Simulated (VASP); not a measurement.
Ho3F2:

```
CELL_PARAMETERS angstrom
4.40281 0.00000 0.00000
-2.20141 3.81295 0.00000
0.00000 0.00000 5.31599
ATOMIC_POSITIONS crystal
Ho 0.00000 0.00000 0.00000
Ho 0.33333 0.66667 0.62500
Ho 0.66667 0.33333 0.37500
F 0.33333 0.66667 0.13800
F 0.66667 0.33333 0.86200
```

The cell was generated, and may not be a known phase.

```yaml
Program: VASP 6.6.1
Task: relaxation of cell and atoms
Functional: PBE
Potentials_or_basis: VASP PAW PBE potentials, release 64 (Ho_3, F), 4f in core
Cutoff: 600 eV
k_mesh: 6 × 6 × 4
Occupations: gaussian, width 0.1 eV
Spin: no spin polarisation
```

At the start: pressure 8.2 GPa; volume 17.85 Å³/atom.

Problem. Where does the relaxation end?

Solution. Over 45 steps the energy falls by 590.8 meV/atom and the volume is 23.74 Å³/atom (+33.0 %); space group P-3m1 (No. 164, to 0.1 Å) before, P6/mmm (No. 191, to 0.1 Å).

The path:
```
step  energy change (eV)  largest force (eV/Å)  pressure (GPa)  volume (Å³)
   1              0.0000                0.9802            8.20        89.24
   3             -0.5926                0.8379           -1.40       107.41
   5             -0.8512                0.8769           -1.38       108.43
   7             -1.0709                0.7494           -0.23       107.52
   9             -1.3657                1.6604            3.35       108.30
  11             -1.4625                2.8101            4.82       111.80
  13             -1.4555                5.4045            4.39       124.57
  15             -1.8761                2.8960            1.32       121.82
  17             -2.1789                1.3571           -5.09       131.54
  19             -2.6548                0.9863           -2.73       124.77
  21             -2.7155                0.8514           -1.44       122.85
  23             -2.7439                0.5109           -0.07       121.07
  25             -2.7708                0.3475           -0.16       120.55
  27             -2.7812                0.5843           -0.40       120.17
  29             -2.8199                0.3070            0.23       117.83
  31             -2.8371                0.3847            0.59       117.26
  33             -2.8598                0.6159            2.96       116.22
  35             -2.8854                0.4663            1.75       116.89
  37             -2.9316                0.2188            0.26       119.15
  39             -2.9413                0.0700           -0.86       120.91
  41             -2.9511                0.0841           -0.24       119.53
  43             -2.9525                0.1260            0.11       118.78
  45             -2.9540                0.0317           -0.04       118.69
```

Final structure:
```
Ho F
1.0
     5.65371    0.00000    0.00000
    -2.82685    4.89625    0.00000
     0.00000    0.00000    4.28758
Ho F
3 2
Direct
  0.00000 0.00000 0.00000
  0.33333 0.66667 0.50334
  0.66667 0.33333 0.49666
  0.33333 0.66667 0.00363
  0.66667 0.33333 0.99637
```

Caveat: the volume moved by over 15 % at a fixed basis, so the end points are rough; an odd number of electrons without spin polarisation forces a metal; a magnetic or distorted state may lie lower; the run has no spin polarisation.

The PBE cell relaxation behind this (5 atoms in its input) took 39 min on one MPI rank of AMD EPYC 7R13 (Zen 3). The command was `mpirun -np 1 vasp_std > vasp.out`. The host was shared, so the time is rough.
